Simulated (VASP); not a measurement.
## GdRe: single point with PBE

GdRe:

```
Gd Re
1.0
     3.48282    0.00000    0.00000
     0.00000    3.48282    0.00000
     0.00000    0.00000    3.48282
Gd Re
1 1
Direct
  0.00000 0.00000 0.00000
  0.50000 0.50000 0.50000
```

* Program: VASP 6.6.1
* Task: single point
* Functional: PBE
* Potentials or basis: VASP PAW PBE potentials, release 64 (Gd, Re)
* Cutoff: 690 eV
* k mesh: 10 × 10 × 10
* Occupations: gaussian, width 0.05 eV
* Spin: collinear spin, ferromagnetic start
* Starting moments: [7.61, 0.0] μB

| Item | Value |
| --- | --- |
| Pressure | -2.0 GPa |
| Net moment | 6.26 μB per cell |
| Site moments | Gd +6.77; Re -0.73 μB |
| Valence electrons inside the program's atomic spheres | Gd 15.34; Re 5.70 |

Levels at points of the mesh, in eV from the Fermi level:
Spin up:
| k point | band 12 | band 13 | band 14 | band 15 | band 16 | band 17 | band 18 | band 19 |
| --- | --- | --- | --- | --- | --- | --- | --- | --- |
| (0.00, 0.00, 0.00) | -3.23 | -3.12 | -3.12 | 0.32 | 0.32 | 0.32 | 3.83 | 3.83 |
| (0.50, 0.00, 0.00) | -2.65 | -2.09 | -1.21 | 0.41 | 0.41 | 0.70 | 1.23 | 2.34 |
| (0.50, 0.50, 0.00) | -3.20 | -2.89 | -1.25 | -1.25 | 1.97 | 2.01 | 2.56 | 2.56 |
| (0.50, 0.50, 0.50) | -0.66 | -0.66 | -0.66 | -0.63 | -0.63 | -0.63 | 2.09 | 2.09 |
Spin down:
```csv
k point,band 5,band 6,band 7,band 8,band 9,band 10,band 11,band 12,band 13,band 14
"(0.00, 0.00, 0.00)",-6.03,-3.12,-3.12,-0.08,-0.08,-0.08,1.96,1.96,1.96,1.99
"(0.50, 0.00, 0.00)",-2.60,-2.04,-1.71,-0.40,-0.40,0.10,1.31,1.44,2.15,2.15
"(0.50, 0.50, 0.00)",-3.96,-2.92,-1.50,-1.50,1.63,1.65,1.65,1.70,1.97,1.97
"(0.50, 0.50, 0.50)",-0.89,-0.89,-0.89,-0.32,-0.32,-0.32,1.23,1.71,1.71,2.00
```

Run time: 110 s on 4 MPI ranks on Intel(R) Xeon(R) 6975P-C (Granite Rapids) (shared host), peak memory 0.44 GiB a rank.

Caveat: spin-orbit coupling is left out, which moves the levels of the heavy elements; semilocal functionals describe open f shells poorly, which spoils levels, moments and volumes. The state reached can hang on the start; a lower one may exist.
